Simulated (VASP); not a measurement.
Nb2PdSe5, 8 atoms in the cell. Symmetry: P4/mmm, No. 123, tetragonal system. The conventional cell has a = 4.301 Å, b = 4.301 Å, c = 9.431 Å, α = 90.00°, β = 90.00°, γ = 90.00°. Nb (site symmetry 4/mmm) has 12 Se at 3.04 to 3.28 Å within 4.0 Å. Within 4.0 Å of Nb (site symmetry 4/mmm) lie 4 Pd at 3.04 Å and 8 Se at 3.11 Å. Within 4.0 Å of Pd (site symmetry 4/mmm) lie 4 Nb at 3.04 Å and 8 Se at 3.11 Å. Se (site symmetry 2mm) has 6 Se at 3.04 to 3.28 Å and 4 Nb at 3.11 to 3.28 Å and 2 Pd at 3.11 Å within 4.0 Å. Se (site symmetry 4/mmm) has 4 Nb at 3.04 Å and 8 Se at 3.28 Å within 4.0 Å. The cell was generated, and may not be a known phase.

| Quantity | Value |
| --- | --- |
| Program | VASP 6.6.1 |
| Task | relaxation of cell and atoms |
| Functional | PBE |
| Potentials or basis | VASP PAW PBE potentials, release 64 (Nb_sv, Pd, Se) |
| Cutoff | 600 eV |
| k mesh | 3 × 3 × 2 |
| Occupations | gaussian, width 0.15 eV |
| Spin | no spin polarisation |
| Dipole correction | no |
| Further INCAR settings | ALGO = Normal; EDIFF = 1e-07; IBRION = 2; EDIFFG = -0.08; NSW = 36; ISIF = 3 |

Potentials or basis: VASP PAW PBE potentials, release 64 (Nb_sv, Pd, Se).

Command:

```sh
$ cat potpaw_PBE.64/Nb_sv/POTCAR potpaw_PBE.64/Pd/POTCAR potpaw_PBE.64/Se/POTCAR > POTCAR
$ mpirun -np 1 vasp_std > vasp.out
```

Hardware: 1 thread of Intel Xeon 8259CL, with other jobs on the host.

Problem. How long does it take, and how much memory?

Solution. Run time: 34 min on 1 thread of Intel Xeon 8259CL (shared host), peak memory 0.36 GiB. Counts: scf iterations 163, k points 6, ion steps 12.
